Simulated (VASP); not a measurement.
# La5Br2Cl2O4 (a cell with a defect) in VASP: notebook

Runs on La5Br2Cl2O4 (a cell with a defect). Level: PBE+D3(BJ). Tasks: single point.

Everything below comes from runs of VASP 6.6.1. Logs are shortened: lines on timing, memory, paths and dates and some standing lists are left out, and cuts for length are marked.

## (1) The cell of the first run

The cell holds a defect, 13 atoms: a = 5.859 Å, b = 5.859 Å, c = 7.305 Å, α = 90.00°, β = 90.00°, γ = 90.00°.

## (2) Single point, PBE+D3(BJ), collinear spin

INCAR

```
PREC = Accurate
ENCUT = 520
EDIFF = 1E-7
ISMEAR = 0
SIGMA = 0.05
LREAL = False
LASPH = True
NELM = 150
ALGO = Normal
ISIF = 2
LWAVE = False
LCHARG = False
ISPIN = 2
MAGMOM = 0 0 0 0 1 0 0 0 0 0 0 0 0
LORBIT = 11
LMAXMIX = 6
GGA = PE
IVDW = 12
NBANDS = 70
```

KPOINTS

```
regular mesh
0
Gamma
  2 2 2
```

POSCAR

```
La5Br2Cl2O4
1.0
   -4.1430790000     -4.1430790000      0.0000000000
    4.1430790000     -4.1430790000      0.0000000000
    0.0000000000      0.0000000000      7.3054380000
La Br Cl O
5 2 2 4
Direct
    0.5156204369      0.5147151455      0.1704254559
    0.0237096007      0.4771234087      0.8793322337
   -0.0139126917     -0.0147950972      0.1704113800
    0.4751788006      0.0256290093      0.8487038740
    0.8029166519      0.6979989656      0.5975696474
    0.0213029265      0.4794921661      0.3145883978
    0.4968603627      0.0040007117      0.3877929426
    0.4040693385      0.4790771376      0.6431841051
    0.0218524818      0.0968251955      0.6431668208
    0.2589897393      0.7653500809      1.0131207064
    0.2615768264      0.2392487391      1.0408751309
    0.7354648699      0.2418408460      1.0130843037
    0.7413912565      0.7594301912      0.9842629015
```

Potentials or basis: VASP PAW PBE potentials, release 64 (La, Br, Cl, O).

The run is started by

```console
> cat potpaw_PBE.64/La/POTCAR potpaw_PBE.64/Br/POTCAR potpaw_PBE.64/Cl/POTCAR potpaw_PBE.64/O/POTCAR > POTCAR
> mpirun -np 1 vasp_std > vasp.out
```

OUTCAR:

```text
PREC = Accurate
   ENCUT = 520
   EDIFF = 1E-7
   ISMEAR = 0
   LREAL = False
   LASPH = True
   NELM = 150
   ISIF = 2
   ISPIN = 2
   LORBIT = 11
   GGA = PE
   IVDW = 12
 IVDW          = 12

 ion  position               nearest neighbor table
   1  0.516  0.515  0.170-  12 2.35  13 2.38  11 2.39  10 2.40   6 3.09   6 3.15   2 3.59   2 3.67

   2  0.024  0.477  0.879-  11 2.30  12 2.39  10 2.39  13 2.46   5 2.75   9 2.82   8 2.82   6 3.18
                             3 3.59   1 3.59   3 3.67   1 3.67
   3  0.986  0.985  0.170-  10 2.35  13 2.38  11 2.39  12 2.40   6 3.09   6 3.15   2 3.59   2 3.67

   4  0.475  0.026  0.849-  11 2.26  12 2.32  10 2.32  13 2.42   9 3.08   8 3.08   5 3.28
   5  0.803  0.698  0.598-   9 2.69   8 2.69   6 2.75   2 2.75   7 2.96   4 3.28
   6  0.021  0.479  0.315-   5 2.75   3 3.09   1 3.09   1 3.15   3 3.15   2 3.18
   7  0.497  0.004  0.388-   5 2.96
   8  0.404  0.479  0.643-   5 2.69   2 2.82   4 3.08
   9  0.022  0.097  0.643-   5 2.69   2 2.82   4 3.08
  10  0.259  0.765  0.013-   4 2.32   3 2.35   2 2.39   1 2.40
  11  0.262  0.239  0.041-   4 2.26   2 2.30   1 2.39   3 2.39
  12  0.735  0.242  0.013-   4 2.32   1 2.35   2 2.39   3 2.40
  13  0.741  0.759  0.984-   3 2.38   1 2.38   4 2.42   2 2.46

  LATTYP: Found a simple tetragonal cell.
 ALAT       =     5.8591985118
 C/A-ratio  =     1.2468323074

  Lattice vectors:

 A1 = (  -4.1430790000,  -4.1430790000,   0.0000000000)
 A2 = (   4.1430790000,  -4.1430790000,   0.0000000000)
 A3 = (   0.0000000000,   0.0000000000,   7.3054380000)

Analysis of symmetry for initial positions (statically):
=====================================================================
 Subroutine PRICEL returns:
 Original cell was already a primitive cell.

 Routine SETGRP: Setting up the symmetry group for a
 simple tetragonal supercell.

 Subroutine GETGRP returns: Found  1 space group operations
 (whereof  1 operations were pure point group operations)
 out of a pool of 16 trial point group operations.

The static configuration has the point symmetry C_1 .

Analysis of symmetry for dynamics (positions and initial velocities):
=====================================================================
 Subroutine PRICEL returns:
 Original cell was already a primitive cell.

 Routine SETGRP: Setting up the symmetry group for a
 simple tetragonal supercell.

 Subroutine GETGRP returns: Found  1 space group operations
 (whereof  1 operations were pure point group operations)
 out of a pool of 16 trial point group operations.

The dynamic configuration has the point symmetry C_1 .

Analysis of structural, dynamic, and magnetic symmetry:
=====================================================================
 Subroutine PRICEL returns:
 Original cell was already a primitive cell.

 Routine SETGRP: Setting up the symmetry group for a
 simple tetragonal supercell.

 Subroutine GETGRP returns: Found  1 space group operations
 (whereof  1 operations were pure point group operations)
 out of a pool of 16 trial point group operations.

The overall configuration has the point symmetry C_1 .

 Subroutine INISYM returns: Found  1 space group operations
 (whereof  1 operations are pure point group operations),
 and found     1 'primitive' translations

----------------------------------------------------------------------------------------

                                     Primitive cell

  volume of cell :     250.7972

  direct lattice vectors                    reciprocal lattice vectors
    -4.143079000 -4.143079000  0.000000000    -0.120683192 -0.120683192  0.000000000
     4.143079000 -4.143079000  0.000000000     0.120683192 -0.120683192  0.000000000
     0.000000000  0.000000000  7.305438000     0.000000000  0.000000000  0.136884332

  length of vectors
     5.859198512  5.859198512  7.305438000     0.170671807  0.170671807  0.136884332

  position of ions in fractional coordinates (direct lattice)
     0.515620437  0.514715145  0.170425456
     0.023709601  0.477123409  0.879332234
     0.986087308  0.985204903  0.170411380
     0.475178801  0.025629009  0.848703874
     0.802916652  0.697998966  0.597569647
     0.021302926  0.479492166  0.314588398
     0.496860363  0.004000712  0.387792943
     0.404069339  0.479077138  0.643184105
     0.021852482  0.096825196  0.643166821
     0.258989739  0.765350081  0.013120706
     0.261576826  0.239248739  0.040875131
     0.735464870  0.241840846  0.013084304
     0.741391257  0.759430191  0.984262902

  ion indices of the primitive-cell ions
   primitive index   ion index
                 1           1
                 2           2
                 3           3
                 4           4
                 5           5
                 6           6
[... 45 lines left out ...]
   number of dos      NEDOS =    301   number of ions     NIONS =     13
   total plane-waves  NPLWV = 124416
   dimension x,y,z NGX =    48 NGY =   48 NGZ =   54
   dimension x,y,z NGXF=    96 NGYF=   96 NGZF=  108
   ions per type =               5   2   2   4
   NGX,Y,Z   is equivalent  to a cutoff of  13.62, 13.62, 12.29 a.u.
   NGXF,Y,Z  is equivalent  to a cutoff of  27.24, 27.24, 24.58 a.u.
 SYSTEM =  unknown system
   PREC   = accura    normal or accurate (medium, high low for compatibility)
   ISTART =      0    job   : 0-new  1-cont  2-samecut
   ICHARG =      2    charge: 1-file 2-atom 10-const
   ISPIN  =      2    spin polarized calculation?
   LNONCOLLINEAR =      F non collinear calculations
   LSORBIT =      F    spin-orbit coupling
   LASPH  =      T    aspherical Exc in radial PAW
   ENCUT  =  520.0 eV  38.22 Ry    6.18 a.u.  10.89 10.89 13.58*2*pi/ulx,y,z
   NELM   =    150;   NELMIN=  2; NELMDL= -5     # of ELM steps
   EDIFF  = 0.1E-06   stopping-criterion for ELM
   LREAL  =      F    real-space projection
   EDIFFG = 0.1E-05   stopping-criterion for IOM
   NSW    =      0    number of steps for IOM
   IBRION =     -1    ionic relax: 0-MD 1-quasi-New 2-CG
   NFREE  =      0    steps in history (QN), initial steepest desc. (CG)
   ISIF   =      2    stress and relaxation
   ISYM   =      2    0-nonsym 1-usesym 2-fastsym
   POTIM  = 0.5000    time-step for ionic-motion
   TEBEG  =    0.0;   TEEND  =   0.0 temperature during run
   PSTRESS=    0.0 pullay stress
   NELECT =     107.0000    total number of electrons
   NUPDOWN=      -1.0000    fix difference up-down
   EMIN   =  10.00;   EMAX   =-10.00  energy-range for DOS
   EFERMI =   0.00;   METHOD = LEGACY
   ISMEAR =     0;   SIGMA  =   0.05  broadening in eV -4-tet -1-fermi 0-gaus
   EFERMI_NEDOS =   21; number of points for ismear=-14 and -15
   IALGO  =     38    algorithm
   IMIX   =      4    mixing-type and parameters
     AMIX     =   0.40;   BMIX     =  1.00
     AMIX_MAG =   1.60;   BMIX_MAG =  1.00
  volume/ion in A,a.u.               =      19.29       130.19
  Fermi-wavevector in a.u.,A,eV,Ry     =   1.232429  2.328953 20.665629  1.518881
  Thomas-Fermi vector in A             =   2.367199
   LORBIT       =     11    0 simple, 1 ext, 2 COOP (PROOUT), +10 PAW based schemes
   GGA     = PE    functional components
   LHFCALC =     F    Hartree Fock is set to
   AEXX    =    0.0000 exact exchange contribution
   IVDW    =    12    specifies the selected vdW correction
   LEPSILON=     F    determine dielectric tensor
   LRPA    =     F    only Hartree local field effects (RPA)
 spin polarized calculation
 Gauss-broadening in eV      SIGMA  =   0.05
  energy-cutoff  :      520.00
  volume of cell :      250.80
 maximum number of plane-waves:      6776
 NGX is ok and might be reduce to    48
   NGX = 21   NGY = 21   NGZ = 27

 number of electron     107.0000001 magnetization       0.7497743

 Free energy of the ion-electron system (eV)
  ---------------------------------------------------
  ext. energy  EPLUGINS =         0.00000000
  ---------------------------------------------------
  free energy    TOTEN  =       -82.24595055 eV

  energy without entropy =      -82.24408091  energy(sigma->0) =      -82.24501573

 E-fermi :   9.6668     XC(G=0): -10.4010

 val. band max:        9.6266434757   @ k =   0.0000   0.0000   0.5000
 cond. band min:       9.7071717566   @ k =   0.0000   0.0000   0.0000
 fundamental gap:      0.0805282809
 Fermi energy:         9.6668304834

 spin component 1

 k-point     1 :       0.0000    0.0000    0.0000
  band No.  band energies     occupation
      1     -23.9689      1.00000
      2     -23.7881      1.00000
      3     -23.7431      1.00000
      4     -23.5728      1.00000
      5     -22.8926      1.00000
      6     -11.7567      1.00000
[... 533 lines left out ...]
     64      11.1130      0.00000
     65      11.1154      0.00000
 Fermi energy:         9.6668304834

 spin component 2

 k-point     1 :       0.0000    0.0000    0.0000
  band No.  band energies     occupation
      1     -23.9183      1.00000
      2     -23.7268      1.00000
      3     -23.7222      1.00000
      4     -23.5564      1.00000
      5     -22.8647      1.00000
      6     -11.7383      1.00000
[... 533 lines left out ...]
     64      11.1287      0.00000
     65      11.1342      0.00000
 [bands above 65 left out]

------------------------ aborting loop because EDIFF is reached ----------------------------------------

 Edisp (eV)   -4.28820

 E8    (eV) :    -2.0427

  FORCE on cell =-STRESS in cart. coord.  units (eV):
  Direction    XX          YY          ZZ          XY          YZ          ZX
  --------------------------------------------------------------------------------------
  -------------------------------------------------------------------------------------
  Total      18.80892    13.91470    15.54058    -0.00067    -0.00079     3.09695
  in kB     120.15772    88.89180    99.27848    -0.00427    -0.00506    19.78438
  external pressure =      102.78 kB  Pullay stress =        0.00 kB

 VOLUME and BASIS-vectors are now :
 -----------------------------------------------------------------------------
  energy-cutoff  :      520.00
  volume of cell :      250.80
      direct lattice vectors                 reciprocal lattice vectors
    -4.143079000 -4.143079000  0.000000000    -0.120683192 -0.120683192  0.000000000
     4.143079000 -4.143079000  0.000000000     0.120683192 -0.120683192  0.000000000
     0.000000000  0.000000000  7.305438000     0.000000000  0.000000000  0.136884332

 POSITION                                       TOTAL-FORCE (eV/Angst)
 -----------------------------------------------------------------------------------
     -0.00375     -4.26876      1.24503         0.003611     -0.000919     -0.018138
      1.87853     -2.07499      6.42391         0.009821     -0.000310     -0.008458
     -0.00366     -8.16722      1.24493         0.003186      0.000607     -0.018043
     -1.86252     -2.07489      6.20015        -0.000014      0.000279      0.019385
     -0.43468     -6.21841      4.36551        -0.011565      0.000506      0.014679
      1.89831     -2.07483      2.29821         0.002470     -0.000096     -0.001775
     -2.04196     -2.07511      2.83300        -0.002494     -0.000057     -0.002107
      0.31076     -3.65895      4.69874         0.000330     -0.004369      0.008404
      0.31062     -0.49169      4.69862         0.000265      0.004428      0.008366
      2.09789     -4.24392      0.09585        -0.003617     -0.000025     -0.012286
     -0.09251     -2.07496      0.29861         0.000170     -0.000017      0.005585
     -2.04512     -4.04905      0.09559        -0.003399     -0.000008     -0.012119
      0.07474     -6.21802      7.19047         0.001236     -0.000018      0.016508
 -----------------------------------------------------------------------------------
    total drift:                               -0.001045      0.000048     -0.001052

  FREE ENERGIE OF THE ION-ELECTRON SYSTEM (eV)
  ---------------------------------------------------
  free  energy   TOTEN  =       -86.5341496461 eV

  energy  without entropy=      -86.5322800002  energy(sigma->0) =      -86.53321482

 total charge

# of ion       s       p       d       f       tot
--------------------------------------------------
    1        2.017   5.672   0.693   0.270   8.652
    2        2.017   5.663   0.897   0.356   8.932
    3        2.017   5.672   0.693   0.270   8.652
    4        2.024   5.664   0.735   0.302   8.726
    5        2.005   5.602   1.211   0.185   9.004
    6        1.616   3.339   0.042   0.000   4.997
    7        1.607   3.292   0.022   0.000   4.922
    8        1.601   3.572   0.000   0.000   5.172
    9        1.601   3.572   0.000   0.000   5.173
   10        1.571   3.475   0.000   0.000   5.046
   11        1.577   3.491   0.000   0.000   5.068
   12        1.571   3.475   0.000   0.000   5.046
   13        1.568   3.452   0.000   0.000   5.021
--------------------------------------------------
tot         22.792  55.942   4.294   1.383  84.411

 magnetization (x)

# of ion       s       p       d       f       tot
--------------------------------------------------
    1        0.001   0.002   0.029   0.019   0.052
    2        0.000   0.002   0.026   0.024   0.052
    3        0.001   0.002   0.030   0.019   0.052
    4        0.001   0.002   0.012   0.007   0.022
    5        0.001  -0.001   0.227   0.006   0.233
    6       -0.000  -0.000   0.007   0.000   0.006
    7        0.000   0.002   0.003   0.000   0.005
    8        0.000   0.009   0.000   0.000   0.009
    9        0.000   0.009   0.000   0.000   0.009
   10        0.000   0.003   0.000   0.000   0.003
   11        0.001   0.004   0.000   0.000   0.005
   12        0.000   0.003   0.000   0.000   0.003
   13        0.001   0.006   0.000   0.000   0.007
--------------------------------------------------
tot          0.007   0.043   0.334   0.075   0.459
```

Wall time 7.6 min (1 thread of Intel Xeon 6975P-C (Granite Rapids), shared host); peak memory 0.59 GiB.

Results:

```yaml
Free_energy: -86.5341 eV
Pressure: 10.3 GPa
Largest_force: 0.019 eV/Å
Net_moment: 0.75 μB per cell
Site_moments: La +0.05, +0.02, +0.23 (each value once); Br +0.01; Cl +0.01; O +0.00, +0.01 (each value once) μB
Valence_electrons_inside_the_program's_atomic_spheres: La 8.65, 8.93, 8.73, 9.00 (each value once); Br 5.00, 4.92; Cl 5.17; O 5.05, 5.07, 5.02 (each value once)
Dispersion_energy_per_atom: -0.330 eV
```

Forces on the atoms (eV/Å):
```
La   0.004 -0.001 -0.018
La   0.010  0.000 -0.008
La   0.003  0.001 -0.018
La   0.000  0.000  0.019
La  -0.012  0.001  0.015
Br   0.002  0.000 -0.002
Br  -0.002  0.000 -0.002
Cl   0.000 -0.004  0.008
Cl   0.000  0.004  0.008
O   -0.004  0.000 -0.012
O    0.000  0.000  0.006
O   -0.003  0.000 -0.012
O    0.001  0.000  0.017
```

Levels at points of the mesh, in eV from the Fermi level:
Spin up:
```tsv
k point	band 52	band 53	band 54	band 55	band 56	band 57
(0.00, 0.00, 0.00)	-4.03	-0.42	0.04	0.32	0.45	0.55
(0.50, 0.00, 0.00)	-3.99	-0.59	-0.18	0.23	0.66	0.77
(0.00, 0.50, 0.00)	-3.99	-0.59	-0.18	0.23	0.66	0.77
(0.50, 0.50, 0.00)	-4.24	-0.69	-0.54	0.36	0.44	0.67
(0.00, 0.00, 0.50)	-4.15	-0.22	-0.04	0.28	0.74	0.78
(0.50, 0.00, 0.50)	-4.04	-0.46	-0.16	0.31	0.63	0.80
(0.00, 0.50, 0.50)	-4.04	-0.46	-0.16	0.31	0.63	0.80
(0.50, 0.50, 0.50)	-4.30	-0.64	-0.47	0.40	0.41	0.68
```
Spin down:
| k point | band 51 | band 52 | band 53 | band 54 | band 55 | band 56 |
| --- | --- | --- | --- | --- | --- | --- |
| (0.00, 0.00, 0.00) | -4.09 | -4.02 | -0.15 | 0.29 | 0.44 | 0.62 |
| (0.50, 0.00, 0.00) | -4.13 | -3.98 | -0.37 | 0.13 | 0.39 | 0.81 |
| (0.00, 0.50, 0.00) | -4.13 | -3.98 | -0.37 | 0.13 | 0.39 | 0.81 |
| (0.50, 0.50, 0.00) | -4.37 | -4.23 | -0.41 | -0.35 | 0.54 | 0.61 |
| (0.00, 0.00, 0.50) | -4.23 | -4.13 | 0.11 | 0.18 | 0.38 | 0.86 |
| (0.50, 0.00, 0.50) | -4.14 | -4.03 | -0.25 | 0.18 | 0.46 | 0.75 |
| (0.00, 0.50, 0.50) | -4.14 | -4.03 | -0.25 | 0.18 | 0.46 | 0.75 |
| (0.50, 0.50, 0.50) | -4.32 | -4.29 | -0.42 | -0.12 | 0.53 | 0.56 |

Caveat: the k points lie up to 0.54 Å⁻¹ apart; a moment this small can come from the mesh or the smearing; spin-orbit coupling is left out, which moves the levels of the heavy elements.

(Continued in part 2 of 2.)
